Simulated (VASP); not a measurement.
Input of a VASP 6.6.1 run:

Contents of INCAR:

```
ALGO = Normal ; EDIFF = 1E-6
ENCUT = 520 ; GGA = PS
ISIF = 2 ; ISMEAR = 0
LASPH = True ; LCHARG = True
LELF = True ; LREAL = False
LVHAR = True ; LWAVE = False
NBANDS = 36 ; NELM = 60
PREC = Accurate ; SIGMA = 0.15
```

Contents of KPOINTS:

```
k-points
0
Gamma
  10 10 10
```

The input POSCAR:

```
CoSi
1.0
    4.3858255181      0.0000000000      0.0000000000
    0.0000000000      4.3858255181      0.0000000000
    0.0000000000      0.0000000000      4.3858255181
Co Si
4 4
Direct
    0.1416954750      0.1416954750      0.1416954750
    0.3583045250      0.8583045250      0.6416954750
    0.6416954750      0.3583045250      0.8583045250
    0.8583045250      0.6416954750      0.3583045250
    0.8430353257      0.8430353257      0.8430353257
    0.6569646743      0.1569646743      0.3430353257
    0.3430353257      0.6569646743      0.1569646743
    0.1569646743      0.3430353257      0.6569646743
```

Potentials or basis: VASP PAW PBE potentials, release 64 (Co, Si).

Run with:

```sh
$ cat potpaw_PBE.64/Co/POTCAR potpaw_PBE.64/Si/POTCAR > POTCAR
$ mpirun -np 1 vasp_std > vasp.out
```

Q: What does it give for the band gap on the k mesh?

A: Zero (bands 26 and 27 overlap by 0.22 eV).

Q: Estimate the pressure.

A: 0.9 GPa.

Q: What does it give for the largest force?

A: 0.268 eV/Å.

Forces in eV/Å, atoms in the order of the input:
```
Co   0.155  0.155  0.155
Co  -0.155 -0.155  0.155
Co   0.155 -0.155 -0.155
Co  -0.155  0.155 -0.155
Si  -0.002 -0.002 -0.002
Si   0.002  0.002 -0.002
Si  -0.002  0.002  0.002
Si   0.002 -0.002  0.002
```

Caveat: the cell differs from its parent crystal (atoms displaced along a vibrational mode); the PAW data sets were made with another functional, which shifts forces and pressure a little; the run has no spin polarisation. Spin polarisation is off, so any magnetic state and its effect on volume and gap are missing.

Run time: the PBEsol single point behind this (8 atoms in its input) needed 2.7 min (wall time) on one MPI rank of AMD EPYC 9R45 (Zen 5). The host was shared, so the time is rough.
